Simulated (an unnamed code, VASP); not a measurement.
One calculation of TlB, two programs

```
Tl B
1.0
     0.00000    2.59199    2.59199
     2.59199    0.00000    2.59199
     2.59199    2.59199    0.00000
Tl B
1 1
Cartesian
  0.0000 0.0000 0.0000
  2.5920 2.5920 2.5920
```

Alike in both runs: functional PBE; k mesh 18 × 18 × 18; occupations gaussian, width 0.1 eV; no spin polarisation.

The unnamed code relaxed the structure, and its values are those at the end. VASP's run is a single point on that final structure, the one shown.

```csv
,VASP,unnamed code
version,VASP 6.6.1,unnamed code
potentials or method,"VASP PAW PBE potentials, release 64 (Tl_d, B)","scalar-relativistic, plane waves, PAW"
plane-wave cutoff (eV),520,420
valence electrons in the cell,16,16
```

|  | VASP | unnamed code | unnamed code less VASP |
| --- | --- | --- | --- |
| gap on the k mesh at the Fermi level (eV) | none | none | - |
| pressure (GPa) | 0.0 | 0.0 | +0.03 |

A gap of «none» marks a metal or a gap that the smearing closes. The functional is the same, so the differences come from potentials, cutoffs and numerics.

Spin-orbit coupling is off throughout.

Run times:

- unnamed code: 41 s of wall time on 1 thread of an Intel Xeon Platinum 8259CL (Skylake/Cascade Lake), started by `dft run input.yaml --threads 1 --pin off --max-ram 2560MiB --backend cpu --events-out ev --progress --plain --runs-dir out`.

Each run was timed once on a host shared with other jobs, which can slow it. The unnamed code's time covers its whole relaxation, of 5 steps. The unnamed code was a development build.
